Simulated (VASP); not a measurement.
# Lu3HgH4 in VASP: notebook

Lu3HgH4 is run at these levels: PBE; tasks: single point.

Everything below comes from runs of VASP 6.6.1. Logs are shortened: lines on timing, memory, paths and dates and some standing lists are left out, and cuts for length are marked.

## 1. The cell of the first run

It takes space group Im-3m (No. 229, cubic). Conventional cell: a = 6.178 Å, b = 6.178 Å, c = 6.178 Å, α = 90.00°, β = 90.00°, γ = 90.00°. Within 3.5 Å of Lu (site symmetry 4/mmm) lie 8 H at 2.68 Å and 4 Lu at 3.09 Å and 2 Hg at 3.09 Å. Within 3.5 Å of Hg (site symmetry m-3m) lie 8 H at 2.68 Å and 6 Lu at 3.09 Å. Within 3.5 Å of H (site symmetry -3m) lie 6 Lu at 2.68 Å and 2 Hg at 2.68 Å and 6 H at 3.09 Å.

The cell was generated, and may not be a known phase.

## 2. Single point, PBE

Input file INCAR:

```
SYSTEM = Lu3HgH4
  PREC = Accurate
  ENCUT = 600
  EDIFF = 1E-6
  ISMEAR = 0
  SIGMA = 0.2
  LREAL = .FALSE.
  LASPH = .TRUE.
  NELM = 120
  ALGO = Normal
  ISIF = 2
  LWAVE = .FALSE.
  LCHARG = .TRUE.
  GGA = PE
  LELF = .TRUE.
  LVHAR = .TRUE.
  NBANDS = 56
  GGA_COMPAT = .FALSE.
```

Input file KPOINTS:

```
regular mesh
0
G
  4 4 4
  0 0 0
```

Input file POSCAR:

```
Lu3HgH4
1.0
   -3.0891407248      3.0891407248      3.0891407248
    3.0891407248     -3.0891407248      3.0891407248
    3.0891407248      3.0891407248     -3.0891407248
Lu Hg H
3 1 4
Direct
    0.0000000000      0.5000000000      0.5000000000
    0.5000000000      0.0000000000      0.5000000000
    0.5000000000      0.5000000000      0.0000000000
    0.0000000000      0.0000000000      0.0000000000
    0.5000000000      0.5000000000      0.5000000000
    0.0000000000      0.0000000000      0.5000000000
    0.0000000000      0.5000000000      0.0000000000
    0.5000000000      0.0000000000      0.0000000000
```

Potentials or basis: VASP PAW PBE potentials, release 64 (Lu, Hg, H).

Command:

```sh
$ cat potpaw_PBE.64/Lu/POTCAR potpaw_PBE.64/Hg/POTCAR potpaw_PBE.64/H/POTCAR > POTCAR
$ mpirun -np 1 vasp_std > vasp.out
```

OUTCAR:

```text
SYSTEM = Lu3HgH4
   PREC = Accurate
   ENCUT = 600
   EDIFF = 1E-6
   ISMEAR = 0
   LREAL = .FALSE.
   LASPH = .TRUE.
   NELM = 120
   ISIF = 2
   GGA = PE

 ion  position               nearest neighbor table
   1  0.000  0.500  0.500-   2 3.09   3 3.09   4 3.09   4 3.09   3 3.09   2 3.09
   2  0.500  0.000  0.500-   1 3.09   3 3.09   4 3.09   3 3.09   4 3.09   1 3.09
   3  0.500  0.500  0.000-   1 3.09   2 3.09   4 3.09   2 3.09   1 3.09   4 3.09
   4  0.000  0.000  0.000-   1 3.09   2 3.09   3 3.09   1 3.09   2 3.09   3 3.09
   5  0.500  0.500  0.500-
   6  0.000  0.000  0.500-
   7  0.000  0.500  0.000-
   8  0.500  0.000  0.000-

  LATTYP: Found a body centered cubic cell.
 ALAT       =     6.1782814496

  Lattice vectors:

 A1 = (  -3.0891407248,   3.0891407248,   3.0891407248)
 A2 = (   3.0891407248,  -3.0891407248,   3.0891407248)
 A3 = (   3.0891407248,   3.0891407248,  -3.0891407248)

Analysis of symmetry for initial positions (statically):
=====================================================================
 Subroutine PRICEL returns:
 Original cell was already a primitive cell.

 Routine SETGRP: Setting up the symmetry group for a
 body centered cubic supercell.

 Subroutine GETGRP returns: Found 48 space group operations
 (whereof 48 operations were pure point group operations)
 out of a pool of 48 trial point group operations.

The static configuration has the point symmetry O_h .

Analysis of symmetry for dynamics (positions and initial velocities):
=====================================================================
 Subroutine PRICEL returns:
 Original cell was already a primitive cell.

 Routine SETGRP: Setting up the symmetry group for a
 body centered cubic supercell.

 Subroutine GETGRP returns: Found 48 space group operations
 (whereof 48 operations were pure point group operations)
 out of a pool of 48 trial point group operations.

The dynamic configuration has the point symmetry O_h .

 Subroutine INISYM returns: Found 48 space group operations
 (whereof 48 operations are pure point group operations),
 and found     1 'primitive' translations

----------------------------------------------------------------------------------------

                                     Primitive cell

  volume of cell :     117.9161

  direct lattice vectors                    reciprocal lattice vectors
    -3.089140725  3.089140725  3.089140725     0.000000000  0.161857307  0.161857307
     3.089140725 -3.089140725  3.089140725     0.161857307  0.000000000  0.161857307
     3.089140725  3.089140725 -3.089140725     0.161857307  0.161857307  0.000000000

  length of vectors
     5.350548687  5.350548687  5.350548687     0.228900799  0.228900799  0.228900799

  position of ions in fractional coordinates (direct lattice)
     0.000000000  0.500000000  0.500000000
     0.500000000  0.000000000  0.500000000
     0.500000000  0.500000000  0.000000000
     0.000000000  0.000000000  0.000000000
     0.500000000  0.500000000  0.500000000
     0.000000000  0.000000000  0.500000000
     0.000000000  0.500000000  0.000000000
     0.500000000  0.000000000  0.000000000

  ion indices of the primitive-cell ions
   primitive index   ion index
                 1           1
                 2           2
                 3           3
                 4           4
                 5           5
                 6           6
                 7           7
                 8           8

----------------------------------------------------------------------------------------

 KPOINTS: regular mesh

Automatic generation of k-mesh.
 Grid dimensions read from file:
 generate k-points for:    4    4    4

 Generating k-lattice:

  Cartesian coordinates                     Fractional coordinates (reciprocal lattice)
     0.000000000  0.040464327  0.040464327     0.250000000  0.000000000  0.000000000
     0.040464327  0.000000000  0.040464327     0.000000000  0.250000000  0.000000000
     0.040464327  0.040464327  0.000000000     0.000000000  0.000000000  0.250000000

  Length of vectors
     0.057225200  0.057225200  0.057225200

  Shift w.r.t. Gamma in fractional coordinates (k-lattice)
     0.000000000  0.000000000  0.000000000

 Subroutine IBZKPT returns following result:
 ===========================================

 Found      8 irreducible k-points:

 Following reciprocal coordinates:
            Coordinates               Weight
  0.000000  0.000000  0.000000      1.000000
  0.250000  0.000000  0.000000     12.000000
  0.500000  0.000000  0.000000      6.000000
  0.250000  0.250000  0.000000     24.000000
  0.250000  0.250000  0.250000      2.000000
 -0.250000  0.250000  0.250000      6.000000
  0.500000  0.500000  0.250000     12.000000
  0.500000  0.500000  0.500000      1.000000
   k-points           NKPTS =      8   k-points in BZ     NKDIM =      8   number of bands    NBANDS=     56
   number of dos      NEDOS =    301   number of ions     NIONS =      8
   total plane-waves  NPLWV = 110592
   dimension x,y,z NGX =    48 NGY =   48 NGZ =   48
   dimension x,y,z NGXF=    96 NGYF=   96 NGZF=   96
   ions per type =               3   1   4
   NGX,Y,Z   is equivalent  to a cutoff of  14.91, 14.91, 14.91 a.u.
   NGXF,Y,Z  is equivalent  to a cutoff of  29.83, 29.83, 29.83 a.u.
 SYSTEM =  Lu3HgH4
   PREC   = accura    normal or accurate (medium, high low for compatibility)
   ISTART =      0    job   : 0-new  1-cont  2-samecut
   ICHARG =      2    charge: 1-file 2-atom 10-const
   ISPIN  =      1    spin polarized calculation?
   LNONCOLLINEAR =      F non collinear calculations
   LSORBIT =      F    spin-orbit coupling
   LASPH  =      T    aspherical Exc in radial PAW
   ENCUT  =  600.0 eV  44.10 Ry    6.64 a.u.  10.69 10.69 10.69*2*pi/ulx,y,z
   NELM   =    120;   NELMIN=  2; NELMDL= -5     # of ELM steps
   EDIFF  = 0.1E-05   stopping-criterion for ELM
   LREAL  =      F    real-space projection
   EDIFFG = 0.1E-04   stopping-criterion for IOM
   NSW    =      0    number of steps for IOM
   IBRION =     -1    ionic relax: 0-MD 1-quasi-New 2-CG
   NFREE  =      0    steps in history (QN), initial steepest desc. (CG)
   ISIF   =      2    stress and relaxation
   ISYM   =      2    0-nonsym 1-usesym 2-fastsym
   POTIM  = 0.5000    time-step for ionic-motion
   TEBEG  =    0.0;   TEEND  =   0.0 temperature during run
   PSTRESS=    0.0 pullay stress
   NELECT =      91.0000    total number of electrons
   NUPDOWN=      -1.0000    fix difference up-down
   EMIN   =  10.00;   EMAX   =-10.00  energy-range for DOS
   EFERMI =   0.00;   METHOD = LEGACY
   ISMEAR =     0;   SIGMA  =   0.20  broadening in eV -4-tet -1-fermi 0-gaus
   EFERMI_NEDOS =   21; number of points for ismear=-14 and -15
   IALGO  =     38    algorithm
   IMIX   =      4    mixing-type and parameters
     AMIX     =   0.40;   BMIX     =  1.00
     AMIX_MAG =   1.60;   BMIX_MAG =  1.00
  volume/ion in A,a.u.               =      14.74        99.47
  Fermi-wavevector in a.u.,A,eV,Ry     =   1.501635  2.837678 30.679866  2.254907
  Thomas-Fermi vector in A             =   2.612980
   LORBIT       =      0    0 simple, 1 ext, 2 COOP (PROOUT), +10 PAW based schemes
   GGA     = PE    functional components
   LHFCALC =     F    Hartree Fock is set to
   AEXX    =    0.0000 exact exchange contribution
   IVDW    =     0    specifies the selected vdW correction
   LEPSILON=     F    determine dielectric tensor
   LRPA    =     F    only Hartree local field effects (RPA)
 non-spin polarized calculation
 Gauss-broadening in eV      SIGMA  =   0.20
  energy-cutoff  :      600.00
  volume of cell :      117.92
 maximum number of plane-waves:      3997
 NGX is ok and might be reduce to    48
   NGX = 21   NGY = 21   NGZ = 21

 number of electron      90.9999999 magnetization

 Free energy of the ion-electron system (eV)
  ---------------------------------------------------
  ext. energy  EPLUGINS =         0.00000000
  ---------------------------------------------------
  free energy    TOTEN  =       -25.62904501 eV

  energy without entropy =      -25.53016751  energy(sigma->0) =      -25.57960626

 E-fermi :   3.0011     XC(G=0): -10.9176

 val. band max:        2.9755136597   @ k =   0.2500   0.0000   0.0000
 cond. band min:       3.0058955085   @ k =   0.5000   0.5000   0.2500
 fundamental gap:      0.0303818488
 Fermi energy:         3.0010645277

 k-point     1 :       0.0000    0.0000    0.0000
  band No.  band energies     occupation
      1     -53.6959      2.00000
      2     -53.6325      2.00000
      3     -53.6325      2.00000
      4     -24.6740      2.00000
      5     -24.6740      2.00000
      6     -24.6740      2.00000
[... 48 lines left out ...]
     55       6.9314      0.00000
     56       6.9450      0.00000

 k-point     2 :       0.2500    0.0000    0.0000
  band No.  band energies     occupation
      1     -53.6877      2.00000
      2     -53.6406      2.00000
      3     -53.6326      2.00000
      4     -24.6762      2.00000
      5     -24.5793      2.00000
      6     -24.5725      2.00000
[... 48 lines left out ...]
     55       7.1577      0.00000
     56       7.3536      0.00000

 k-point     3 :       0.5000    0.0000    0.0000
  band No.  band energies     occupation
      1     -53.6745      2.00000
      2     -53.6537      2.00000
      3     -53.6328      2.00000
      4     -24.6785      2.00000
      5     -24.4293      2.00000
      6     -24.3992      2.00000
[... 228 lines left out ...]
 k-point     7 :       0.5000    0.5000    0.2500
  band No.  band energies     occupation
      1     -53.6743      2.00000
      2     -53.6663      2.00000
      3     -53.6202      2.00000
      4     -24.6896      2.00000
      5     -24.6014      2.00000
      6     -24.5951      2.00000
[... 48 lines left out ...]
     55       7.2316      0.00000
     56       7.3015      0.00000

 k-point     8 :       0.5000    0.5000    0.5000
  band No.  band energies     occupation
      1     -53.6742      2.00000
      2     -53.6742      2.00000
      3     -53.6124      2.00000
      4     -24.7001      2.00000
      5     -24.7001      2.00000
      6     -24.7001      2.00000
[... 48 lines left out ...]
     55       8.3362      0.00000
     56       8.3372      0.00000

------------------------ aborting loop because EDIFF is reached ----------------------------------------

  FORCE on cell =-STRESS in cart. coord.  units (eV):
  Direction    XX          YY          ZZ          XY          YZ          ZX
  --------------------------------------------------------------------------------------
  -------------------------------------------------------------------------------------
  Total       -0.0869991     -0.0869991     -0.0869991      0.0000000      0.0000000     -0.0000000
  in kB       -1.1820951     -1.1820951     -1.1820951      0.0000000      0.0000000     -0.0000000
  external PRESSURE =      -1.1820951 kB  Pullay stress =       0.0000000 kB

 VOLUME and BASIS-vectors are now :
 -----------------------------------------------------------------------------
  energy-cutoff  :      600.00
  volume of cell :      117.92
      direct lattice vectors                 reciprocal lattice vectors
    -3.089140725  3.089140725  3.089140725     0.000000000  0.161857307  0.161857307
     3.089140725 -3.089140725  3.089140725     0.161857307  0.000000000  0.161857307
     3.089140725  3.089140725 -3.089140725     0.161857307  0.161857307  0.000000000

 POSITION                                       TOTAL-FORCE (eV/Angst)
 -----------------------------------------------------------------------------------
      3.08914      0.00000      0.00000        -0.000000     -0.000000      0.000000
      0.00000      3.08914      0.00000         0.000000     -0.000000      0.000000
      0.00000      0.00000      3.08914        -0.000000      0.000000     -0.000000
      0.00000      0.00000      0.00000         0.000000      0.000000     -0.000000
      1.54457      1.54457      1.54457         0.000000     -0.000000      0.000000
      1.54457      1.54457     -1.54457         0.000000     -0.000000      0.000000
      1.54457     -1.54457      1.54457         0.000000     -0.000000     -0.000000
     -1.54457      1.54457      1.54457         0.000000      0.000000      0.000000
 -----------------------------------------------------------------------------------
    total drift:                               -0.000000     -0.000000      0.000000

  FREE ENERGIE OF THE ION-ELECTRON SYSTEM (eV)
  ---------------------------------------------------
  free  energy   TOTEN  =       -25.6290450101 eV

  energy  without entropy=      -25.5301675130  energy(sigma->0) =      -25.57960626
```

Run time: 89 s. Hardware: 1 thread of Intel Xeon (Emerald Rapids), shared host; peak memory 0.36 GiB.

Results:

```yaml
Free_energy: -25.6290 eV
Pressure: -0.1 GPa
Band_gap_on_the_k_mesh: zero (an odd number of electrons rules out a gap without spin polarisation)
```

Levels at points of the mesh, in eV from the Fermi level:
| k point | band 42 | band 43 | band 44 | band 45 | band 46 | band 47 | band 48 | band 49 |
| --- | --- | --- | --- | --- | --- | --- | --- | --- |
| (0.00, 0.00, 0.00) | -4.22 | -2.72 | -0.62 | -0.62 | 1.01 | 1.01 | 1.01 | 2.89 |
| (0.50, 0.00, 0.00) | -3.50 | -2.22 | -1.30 | -0.86 | 0.41 | 0.42 | 0.56 | 1.50 |
| (0.50, 0.50, 0.50) | -4.99 | -2.79 | -2.79 | -2.20 | -0.27 | -0.27 | -0.27 | 0.09 |

Caveat: spin-orbit coupling is left out, which moves the levels of the heavy elements; an odd number of electrons without spin polarisation forces a metal; a magnetic or distorted state may lie lower.

## 3. Single point, PBE

This run uses another cell than the first one, of 14.54 Å³/atom.

Input file INCAR:

```
ALGO     = Normal         # electronic algorithm
EDIFF    = 1E-6           # SCF threshold, eV
ENCUT    = 600            # plane-wave cutoff, eV
GGA      = PE             # functional
GGA_COMPAT= False        
ISIF     = 2              # what is computed and relaxed
ISMEAR   = 0              # smearing method
LASPH    = True           # aspherical terms in the spheres
LCHARG   = False          # write CHGCAR
LREAL    = False          # projectors in reciprocal space
LWAVE    = False          # write WAVECAR
NBANDS   = 56             # bands
NELM     = 120            # most SCF steps
PREC     = Accurate       # precision mode
SIGMA    = 0.2            # smearing width, eV
```

Input file KPOINTS:

```
k-points
0
Gamma
  4 4 4
```

Input file POSCAR:

```
Lu3HgH4
1.0
   -3.0753335285      3.0753335285      3.0753335285
    3.0753335285     -3.0753335285      3.0753335285
    3.0753335285      3.0753335285     -3.0753335285
Lu Hg H
3 1 4
Direct
    0.5000000000      0.0000000000      0.5000000000
    0.0000000000      0.5000000000      0.5000000000
    0.5000000000      0.5000000000      0.0000000000
    0.0000000000      0.0000000000      0.0000000000
    0.0000000000      0.0000000000      0.4903868425
    0.0000000000      0.4903868425      0.0000000000
    0.4903868425      0.0000000000      0.0000000000
    0.5096131575      0.5096131575      0.5096131575
```

Potentials or basis: VASP PAW PBE potentials, release 64 (Lu, Hg, H).

Command:

```sh
$ cat potpaw_PBE.64/Lu/POTCAR potpaw_PBE.64/Hg/POTCAR potpaw_PBE.64/H/POTCAR > POTCAR
$ mpirun -np 1 vasp_std > vasp.out
```

OUTCAR:

```text
EDIFF = 1E-6
   ENCUT = 600
   GGA = PE
   ISIF = 2
   ISMEAR = 0
   LASPH = True
   LREAL = False
   NELM = 120
   PREC = Accurate

 ion  position               nearest neighbor table
   1  0.500  0.000  0.500-   2 3.08   3 3.08   4 3.08   3 3.08   4 3.08   2 3.08
   2  0.000  0.500  0.500-   1 3.08   3 3.08   4 3.08   4 3.08   3 3.08   1 3.08
   3  0.500  0.500  0.000-   1 3.08   2 3.08   4 3.08   1 3.08   2 3.08   4 3.08
[... 670 lines left out ...]
  Total        0.4351834      0.4351834      0.4351834      0.0000000     -0.0000000     -0.0000000
  in kB        5.9930268      5.9930268      5.9930268      0.0000000     -0.0000000     -0.0000000
  external PRESSURE =       5.9930268 kB  Pullay stress =       0.0000000 kB

 VOLUME and BASIS-vectors are now :
 -----------------------------------------------------------------------------
  energy-cutoff  :      600.00
  volume of cell :      116.34
      direct lattice vectors                 reciprocal lattice vectors
    -3.075333528  3.075333528  3.075333528     0.000000000  0.162583991  0.162583991
     3.075333528 -3.075333528  3.075333528     0.162583991  0.000000000  0.162583991
     3.075333528  3.075333528 -3.075333528     0.162583991  0.162583991  0.000000000

 POSITION                                       TOTAL-FORCE (eV/Angst)
 -----------------------------------------------------------------------------------
      0.00000      3.07533      0.00000        -0.000000      0.000000     -0.000000
      3.07533      0.00000      0.00000        -0.000000      0.000000     -0.000000
      0.00000      0.00000      3.07533        -0.000000     -0.000000     -0.000000
      0.00000      0.00000      0.00000        -0.000000      0.000000     -0.000000
      1.50810      1.50810     -1.50810         0.042741      0.042741     -0.042741
      1.50810     -1.50810      1.50810         0.042741     -0.042741      0.042741
     -1.50810      1.50810      1.50810        -0.042741      0.042741      0.042741
      1.56723      1.56723      1.56723        -0.042741     -0.042741     -0.042741
 -----------------------------------------------------------------------------------
    total drift:                               -0.000000     -0.000000     -0.000000

  FREE ENERGIE OF THE ION-ELECTRON SYSTEM (eV)
  ---------------------------------------------------
  free  energy   TOTEN  =       -25.6186116074 eV

  energy  without entropy=      -25.5182588340  energy(sigma->0) =      -25.56843522
```

OSZICAR:

```text
N       E                     dE             d eps       ncg     rms          rms(c)
DAV:   1     0.100293651871E+04    0.10029E+04   -0.33700E+04  1352   0.568E+03
DAV:   2     0.129506272205E+03   -0.87343E+03   -0.82251E+03  1216   0.114E+03
DAV:   3    -0.745007327819E+01   -0.13696E+03   -0.13212E+03   968   0.247E+02
DAV:   4    -0.259691615779E+02   -0.18519E+02   -0.18054E+02  1384   0.701E+01
DAV:   5    -0.270514714707E+02   -0.10823E+01   -0.10775E+01  1384   0.142E+01    0.859E+00
DAV:   6    -0.257034056614E+02    0.13481E+01   -0.31268E+00  1392   0.151E+01    0.518E+00
DAV:   7    -0.256166421099E+02    0.86764E-01   -0.16669E+00  1312   0.616E+00    0.245E+00
DAV:   8    -0.256183133992E+02   -0.16713E-02   -0.24922E-01  1136   0.378E+00    0.538E-01
DAV:   9    -0.256180106790E+02    0.30272E-03   -0.30833E-02  1280   0.150E+00    0.244E-01
DAV:  10    -0.256184942302E+02   -0.48355E-03   -0.54567E-03  1312   0.616E-01    0.111E-01
DAV:  11    -0.256186319973E+02   -0.13777E-03   -0.12926E-03  1288   0.213E-01    0.413E-02
DAV:  12    -0.256186130537E+02    0.18944E-04   -0.22422E-04  1168   0.127E-01    0.150E-02
DAV:  13    -0.256186118457E+02    0.12080E-05   -0.36587E-05  1088   0.301E-02    0.627E-03
DAV:  14    -0.256186116074E+02    0.23829E-06   -0.48010E-06  1040   0.129E-02
   1 F= -.25618612E+02 E0= -.25568435E+02  d E =-.100353E+00
```

It took 94 s on 1 thread of Intel Xeon 8481C, shared host; peak memory 0.37 GiB.

Results:

* Free energy: -25.6186 eV
* Pressure: 0.6 GPa
* Largest force: 0.074 eV/Å
* Band gap on the k mesh: zero (an odd number of electrons rules out a gap without spin polarisation)

Forces in eV/Å, atoms in the order of the input:
```
Lu   0.000  0.000  0.000
Lu   0.000  0.000  0.000
Lu   0.000  0.000  0.000
Hg   0.000  0.000  0.000
H    0.043  0.043 -0.043
H    0.043 -0.043  0.043
H   -0.043  0.043  0.043
H   -0.043 -0.043 -0.043
```

Caveat: the k points lie up to 0.36 Å⁻¹ apart, too coarse for converged energies and pressures of a metal; spin-orbit coupling is left out, which moves the levels of the heavy elements; an odd number of electrons without spin polarisation forces a metal; a magnetic or distorted state may lie lower.

The gap in the log of VASP goes by the Fermi energy; the results here count the filled bands.